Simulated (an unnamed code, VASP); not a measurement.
## SrTe: VASP beside the unnamed code

File INCAR:

```
SYSTEM = SrTe
PREC = Accurate
ENCUT = 520
EDIFF = 1E-6
ISMEAR = -1
SIGMA = 0.02
LREAL = .FALSE.
LASPH = .TRUE.
NELM = 100
ALGO = Normal
ISIF = 2
LWAVE = .FALSE.
LCHARG = .TRUE.
GGA = PE
LELF = .TRUE.
LVHAR = .TRUE.
NBANDS = 24
```

KPOINTS

```
Automatic mesh
0
G
  6 6 4
  0 0 0
```

Contents of POSCAR:

```
SrTe
1.0
    5.6769462003      0.0979273220      0.0000000000
   -2.7536655516      4.8674159644      0.0000000000
    0.0000000000      0.0000000000      6.6421013135
Sr Te
2 2
Direct
    0.3296952216      0.6668389111      0.2500000000
    0.6703047784      0.3331610889      0.7500000000
    0.6724036682      0.3330748523      0.2500000000
    0.3275963318      0.6669251477      0.7500000000
```

Input for the unnamed code:

```yaml
crystal:
  lattice:
    - [5.6769462003, 0.097927322, 0.0]
    - [-2.7536655516, 4.8674159644, 0.0]
    - [0.0, 0.0, 6.6421013135]
  atoms:
    - { symbol: Sr, position: [0.3296952216, 0.6668389111, 0.25] }
    - { symbol: Sr, position: [0.6703047784, 0.3331610889, 0.75] }
    - { symbol: Te, position: [0.6724036682, 0.3330748523, 0.25] }
    - { symbol: Te, position: [0.3275963318, 0.6669251477, 0.75] }
kpoints:
  mp_grid: { grid: [6, 6, 4] }
  band_path:
    path:
      - [0.0, 0.0, 0.0]
      - [0.5, 0.0, 0.0]
      - [0.3333333333, 0.3333333333, 0.0]
      - [0.0, 0.0, 0.5]
      - [0.5, 0.0, 0.5]
      - [0.3333333333, 0.3333333333, 0.5]
      - [0.333333, 0.348958, 0.0]
    npoints: 1
hamiltonian:
  xc: pbe
scf:
  occupations: { method: fermi_dirac, width: 0.02 }
  n_extra_bands: 5
output:
  forces: true
  stress: true
  eigenvalues: true
```

Change from the starting cell: shear_xy strain +3.5%.

Alike in both runs: task single point; functional PBE; k mesh 6 × 6 × 4; occupations fermi-dirac, width 0.02 eV; no spin polarisation.

|  | VASP | unnamed code |
| --- | --- | --- |
| version | VASP 6.6.1 | unnamed code |
| potentials or method | VASP PAW PBE potentials, release 64 (Sr_sv, Te) | plane waves, PAW |
| plane-wave cutoff (eV) | 520 | 420 |
| valence electrons in the cell | 32 | 52 |

```tsv
	VASP	unnamed code	unnamed code less VASP
gap on the k mesh at the Fermi level (eV)	2.13	2.16	+0.023
pressure (GPa)	0.2	0.2	-0.07
```

VASP's potentials hold 32 valence electrons a cell and the unnamed code's 52, so a difference there can come from the potentials and not from the codes.

Neither program's run includes spin-orbit coupling.

Run times:

- unnamed code: 16 s of wall time on 4 threads (processor not recorded), started by `dft run input.yaml --threads 4 --pin off --max-ram 3686MiB --backend cpu --events-out ev --progress --plain --runs-dir out`.

Each run was timed once on a host shared with other jobs, which can slow it. A run may also have computed things that aren't shown. The unnamed code was a development build.
